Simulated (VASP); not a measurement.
# CoSi2 in VASP: single point with r2SCAN+rVV10

Aim: the single point of CoSi2 with r2SCAN+rVV10.

Everything below comes from runs of VASP 6.6.1. Logs are shortened: lines on timing, memory, paths and dates and some standing lists are left out, and cuts for length are marked.

## 1. The cell of the first run

The cell holds a slab with vacuum, 6 atoms: a = 3.832 Å, b = 3.832 Å, c = 26.366 Å, α = 90.00°, β = 90.00°, γ = 120.00°.

## 2. Single point, r2SCAN+rVV10

File POSCAR:

```
CoSi2
1.0
    3.8318124500      0.0000000000      0.0000000000
   -1.9159062250      3.3184469242      0.0000000000
    0.0000000000      0.0000000000     26.3659386582
Si Co
4 2
Direct
    0.0000000000      1.0000000000      0.6268042523
    0.3333333333      0.6666666667      0.6762187932
    0.6666666667      0.3333333333      0.7355057768
    0.0000000000      1.0000000000      0.7853962869
    0.6666666667      0.3333333333      0.6487271071
    0.3333333333      0.6666666667      0.7626749413
```

File INCAR.step1:

```
SYSTEM = CoSi2
  PREC = Accurate
  ENCUT = 580
  ISMEAR = 1
  SIGMA = 0.1
  LREAL = .FALSE.
  LASPH = .TRUE.
  NELM = 120
  LDIPOL = .TRUE.
  IDIPOL = 3
  DIPOL = 0.5 0.5 0.706
  NBANDS = 26
  GGA = PE
  ALGO = Normal
  EDIFF = 1E-5
  LWAVE = .TRUE.
  LCHARG = .FALSE.
  GGA_COMPAT = .FALSE.
  NELMDL = -8
```

File INCAR.step2:

```
SYSTEM = CoSi2
  PREC = Accurate
  ENCUT = 580
  EDIFF = 1E-6
  ISMEAR = 1
  SIGMA = 0.1
  LREAL = .FALSE.
  LASPH = .TRUE.
  NELM = 120
  ALGO = Normal
  ISIF = 2
  LWAVE = .FALSE.
  LCHARG = .FALSE.
  LDIPOL = .TRUE.
  IDIPOL = 3
  DIPOL = 0.5 0.5 0.706
  METAGGA = R2SCAN
  LMIXTAU = .TRUE.
  LUSE_VDW = .TRUE.
  IVDW_NL = 2
  BPARAM = 11.95
  CPARAM = 0.0093
  NBANDS = 26
  ISTART = 1
  GGA_COMPAT = .FALSE.
```

File KPOINTS:

```
Automatic mesh
0
G
  12 12 1
  0 0 0
```

Potentials or basis: VASP PAW PBE potentials, release 64 (Si, Co).

On the command line:

```
cat potpaw_PBE.64/Si/POTCAR potpaw_PBE.64/Co/POTCAR > POTCAR
cp INCAR.step1 INCAR
mpirun -np 1 vasp_std > vasp.out
cp INCAR.step2 INCAR
mpirun -np 1 vasp_std > vasp.out
```

OUTCAR:

```text
SYSTEM = CoSi2
   PREC = Accurate
   ENCUT = 580
   EDIFF = 1E-6
   ISMEAR = 1
   LREAL = .FALSE.
   LASPH = .TRUE.
   NELM = 120
   ISIF = 2
   METAGGA = R2SCAN
   IVDW_NL = 2
   BPARAM = 11.95
   ISTART = 1

 ion  position               nearest neighbor table
   1  0.000  0.000  0.627-   5 2.29   5 2.29   5 2.29   2 2.57   2 2.57   2 2.57
   2  0.333  0.667  0.676-   6 2.28   5 2.33   5 2.33   5 2.33   1 2.57   1 2.57   1 2.57   3 2.71
                             3 2.71   3 2.71
   3  0.667  0.333  0.736-   5 2.29   6 2.33   6 2.33   6 2.33   4 2.57   4 2.57   4 2.57   2 2.71
                             2 2.71   2 2.71
   4  0.000  0.000  0.785-   6 2.29   6 2.29   6 2.29   3 2.57   3 2.57   3 2.57
   5  0.667  0.333  0.649-   1 2.29   1 2.29   1 2.29   3 2.29   2 2.33   2 2.33   2 2.33
   6  0.333  0.667  0.763-   2 2.28   4 2.29   4 2.29   4 2.29   3 2.33   3 2.33   3 2.33

  LATTYP: Found a hexagonal cell.
 ALAT       =     3.8318124500
 C/A-ratio  =     6.8808009270

  Lattice vectors:

 A1 = (   3.8318124500,   0.0000000000,   0.0000000000)
 A2 = (  -1.9159062250,   3.3184469242,   0.0000000000)
 A3 = (   0.0000000000,   0.0000000000,  26.3659386582)

Analysis of symmetry for initial positions (statically):
=====================================================================
 Subroutine PRICEL returns:
 Original cell was already a primitive cell.

 Routine SETGRP: Setting up the symmetry group for a
 hexagonal supercell.

 Subroutine GETGRP returns: Found  6 space group operations
 (whereof  6 operations were pure point group operations)
 out of a pool of 24 trial point group operations.

The static configuration has the point symmetry C_3v.

Analysis of symmetry for dynamics (positions and initial velocities):
=====================================================================
 Subroutine PRICEL returns:
 Original cell was already a primitive cell.

 Routine SETGRP: Setting up the symmetry group for a
 hexagonal supercell.

 Subroutine GETGRP returns: Found  6 space group operations
 (whereof  6 operations were pure point group operations)
 out of a pool of 24 trial point group operations.

The dynamic configuration has the point symmetry C_3v.

 Subroutine INISYM returns: Found  6 space group operations
 (whereof  6 operations are pure point group operations),
 and found     1 'primitive' translations

----------------------------------------------------------------------------------------

                                     Primitive cell

[... 104 lines left out ...]
   NUPDOWN=      -1.0000    fix difference up-down
   EMIN   =  10.00;   EMAX   =-10.00  energy-range for DOS
   EFERMI =   0.00;   METHOD = LEGACY
   ISMEAR =     1;   SIGMA  =   0.10  broadening in eV -4-tet -1-fermi 0-gaus
   EFERMI_NEDOS =   21; number of points for ismear=-14 and -15
   IALGO  =     38    algorithm
   IMIX   =      4    mixing-type and parameters
     AMIX     =   0.40;   BMIX     =  1.00
     AMIX_MAG =   1.60;   BMIX_MAG =  1.00
  volume/ion in A,a.u.               =      55.88       377.07
  Fermi-wavevector in a.u.,A,eV,Ry     =   0.763438  1.442688  7.929983  0.582837
  Thomas-Fermi vector in A             =   1.863120
   LORBIT       =      0    0 simple, 1 ext, 2 COOP (PROOUT), +10 PAW based schemes
   METAGGA = R2SCAN    functional components
   LHFCALC =     F    Hartree Fock is set to
   AEXX    =    0.0000 exact exchange contribution
   IVDW_NL    =     2    kernel type
   BPARAM     =11.9500
   IVDW    =     0    specifies the selected vdW correction
   LEPSILON=     F    determine dielectric tensor
   LRPA    =     F    only Hartree local field effects (RPA)
 non-spin polarized calculation
 Methfessel and Paxton  Order N= 1 SIGMA  =   0.10
  energy-cutoff  :      580.00
  volume of cell :      335.26
 maximum number of plane-waves:     10697
   NGX = 15   NGY = 15   NGZ =103

 dipolmoment           0.000000      0.000000      0.000694 electrons x Angstroem

 number of electron      33.9999996 magnetization

 dipolmoment           0.000000      0.000000     -0.000334 electrons x Angstroem

 Free energy of the ion-electron system (eV)
  ---------------------------------------------------
  ext. energy  EPLUGINS =         0.00000000
  ---------------------------------------------------
  free energy    TOTEN  =       -60.45958802 eV

  energy without entropy =      -60.45712793  energy(sigma->0) =      -60.45876799

 E-fermi :  -1.8242     XC(G=0):  -3.4753

 val. band max:       -1.8287376565   @ k =   0.5000  -0.0000   0.0000
 cond. band min:      -1.8063151493   @ k =   0.3333   0.2500   0.0000
 fundamental gap:      0.0224225072
 Fermi energy:        -1.8241694836

 k-point     1 :       0.0000    0.0000    0.0000
  band No.  band energies     occupation
      1     -15.0101      2.00000
      2     -12.8985      2.00000
      3      -8.8381      2.00000
      4      -5.9245      2.00000
      5      -5.9245      2.00000
      6      -5.7192      2.00000
[... 540 lines left out ...]
     25       4.5620      0.00000
     26       5.3048      0.00000

------------------------ aborting loop because EDIFF is reached ----------------------------------------

 vacuum level on the upper side and lower side of the slab       (xc-potential included)         0.043         0.050

  FORCE on cell =-STRESS in cart. coord.  units (eV):
  Direction    XX          YY          ZZ          XY          YZ          ZX
  --------------------------------------------------------------------------------------
  -------------------------------------------------------------------------------------
  Total       -3.8483333     -3.8483333      0.2159509      0.0000000     -0.0000000      0.0000000
  in kB      -18.3908120    -18.3908120      1.0320082      0.0000000     -0.0000000      0.0000000
  external PRESSURE =     -11.9165386 kB  Pullay stress =       0.0000000 kB

 VOLUME and BASIS-vectors are now :
 -----------------------------------------------------------------------------
  energy-cutoff  :      580.00
  volume of cell :      335.26
      direct lattice vectors                 reciprocal lattice vectors
     3.831812450  0.000000000  0.000000000     0.260973107  0.150672894  0.000000000
    -1.915906225  3.318446924  0.000000000     0.000000000  0.301345787  0.000000000
     0.000000000  0.000000000 26.365938658     0.000000000  0.000000000  0.037927722

 POSITION                                       TOTAL-FORCE (eV/Angst)
 -----------------------------------------------------------------------------------
      0.00000      0.00000     16.52628         0.000000     -0.000000     -0.087992
     -0.00000      2.21230     17.82914        -0.000000      0.000000     -0.019356
      1.91591      1.10615     19.39230        -0.000000     -0.000000      0.010531
      0.00000      0.00000     20.70771        -0.000000     -0.000000     -0.002501
      1.91591      1.10615     17.10430        -0.000000     -0.000000      0.034592
     -0.00000      2.21230     20.10864        -0.000000     -0.000000      0.064726
 -----------------------------------------------------------------------------------
    total drift:                                0.000000     -0.000001     -0.001716

  FREE ENERGIE OF THE ION-ELECTRON SYSTEM (eV)
  ---------------------------------------------------
  free  energy   TOTEN  =       -60.4595880193 eV

  energy  without entropy=      -60.4571279324  energy(sigma->0) =      -60.45876799

 vacuum level on the upper side and lower side of the slab         3.552         3.559
```

OUTCAR.step1:

```text
SYSTEM = CoSi2
   PREC = Accurate
   ENCUT = 580
   ISMEAR = 1
   LREAL = .FALSE.
   LASPH = .TRUE.
   NELM = 120
[... 789 lines left out ...]
      1.91591      1.10615     17.10430         0.000000     -0.000000     -0.143897
     -0.00000      2.21230     20.10864         0.000000     -0.000000      0.239284
 -----------------------------------------------------------------------------------
    total drift:                               -0.000000     -0.000000      0.000190

  FREE ENERGIE OF THE ION-ELECTRON SYSTEM (eV)
  ---------------------------------------------------
  free  energy   TOTEN  =       -36.3235691562 eV

  energy  without entropy=      -36.3193108040  energy(sigma->0) =      -36.32214971

 vacuum level on the upper side and lower side of the slab         3.472         3.479
```

OSZICAR.step1:

```text
N       E                     dE             d eps       ncg     rms          rms(c)
DAV:   1     0.219035972301E+03    0.21904E+03   -0.12570E+04   988   0.109E+03
DAV:   2    -0.211540457014E+02   -0.24019E+03   -0.22950E+03  1122   0.254E+02
DAV:   3    -0.391490473551E+02   -0.17995E+02   -0.17445E+02  1304   0.858E+01
[... 20 lines left out ...]
DAV:  24    -0.363234384312E+02   -0.74691E-04   -0.28974E-06   956   0.120E-02    0.606E-03
DAV:  25    -0.363235106894E+02   -0.72258E-04   -0.29036E-06   938   0.645E-03    0.467E-03
DAV:  26    -0.363235495902E+02   -0.38901E-04   -0.13047E-06   888   0.516E-03    0.353E-03
DAV:  27    -0.363235613509E+02   -0.11761E-04   -0.40837E-07   880   0.347E-03    0.112E-03
DAV:  28    -0.363235691562E+02   -0.78053E-05   -0.34439E-07   828   0.291E-03
   1 F= -.36323569E+02 E0= -.36322150E+02  d E =-.425835E-02
```

Run time: 40 min. Hardware: 1 thread of Oxide Virtual Turin-like, shared host; peak memory 1.2 GiB.

What came out:

| Quantity | Value |
| --- | --- |
| Free energy | -60.4596 eV |
| Largest force | 0.088 eV/Å |
| Band gap on the k mesh | zero (bands 17 and 18 overlap by 2.88 eV) |

Forces in eV/Å, atoms in the order of the input:
```
Si   0.000  0.000 -0.088
Si   0.000  0.000 -0.019
Si   0.000  0.000  0.011
Si   0.000  0.000 -0.003
Co   0.000  0.000  0.035
Co   0.000  0.000  0.065
```

Levels at points of the mesh, in eV from the Fermi level:
| k point | band 15 | band 16 | band 17 | band 18 | band 19 | band 20 |
| --- | --- | --- | --- | --- | --- | --- |
| (0.00, 0.00, 0.00) | 0.80 | 0.80 | 2.61 | 2.61 | 2.61 | 2.76 |
| (0.50, 0.00, 0.00) | -1.40 | -1.22 | -0.76 | 0.00 | 1.43 | 1.94 |

Caveat: the PAW data sets were made with another functional, which shifts forces and pressure a little. Spin polarisation is off, so any magnetic state and its effect on volume and gap are missing.

The gap in the log of VASP goes by the Fermi energy; the results here count the filled bands.